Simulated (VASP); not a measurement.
Wanted: the native input for a VASP 6.6.1 run.

```
Task                   : single point
Functional             : RPBE
Potentials or basis    : VASP PAW PBE potentials, release 64 (Mg, O)
Cutoff                 : 600 eV
k mesh                 : 8 × 8 × 8
Occupations            : gaussian, width 0.02 eV
Spin                   : no spin polarisation
Dipole correction      : no
Further INCAR settings : ALGO = Normal; EDIFF = 1e-06; NBANDS = 11
```

The structure of MgO lies in POSCAR:

```
MgO
1.0
    0.0000000000      2.1494104627      2.1494104627
    2.1494104627      0.0000000000      2.1494104627
    2.1494104627      2.1494104627      0.0000000000
Mg O
1 1
Direct
    0.0000000000      0.0000000000      0.0000000000
    0.5000000000      0.5000000000      0.5000000000
```

One way to write it, as run:

INCAR

```
  ALGO = Normal
  EDIFF = 1E-6
  ENCUT = 600
  GGA = RP
  GGA_COMPAT = F
  ISIF = 2
  ISMEAR = 0
  LASPH = T
  LCHARG = F
  LREAL = F
  LWAVE = F
  NBANDS = 11
  NELM = 120
  PREC = Accurate
  SIGMA = 0.02
```

KPOINTS

```
k-points
0
Gamma
  8 8 8
```

Potentials or basis: VASP PAW PBE potentials, release 64 (Mg, O).

Launch:

```console
$ cat potpaw_PBE.64/Mg/POTCAR potpaw_PBE.64/O/POTCAR > POTCAR
$ mpirun -np 1 vasp_std > vasp.out
```

Results of the run:

```yaml
Pressure: -1.2 GPa
Band_gap_on_the_k_mesh: 4.26 eV
```

Caveat: the PAW data sets were made with another functional, which shifts forces and pressure a little.

It took 4.5 s on 1 thread of Intel Xeon 8481C, on a shared host, peak memory 0.14 GiB.
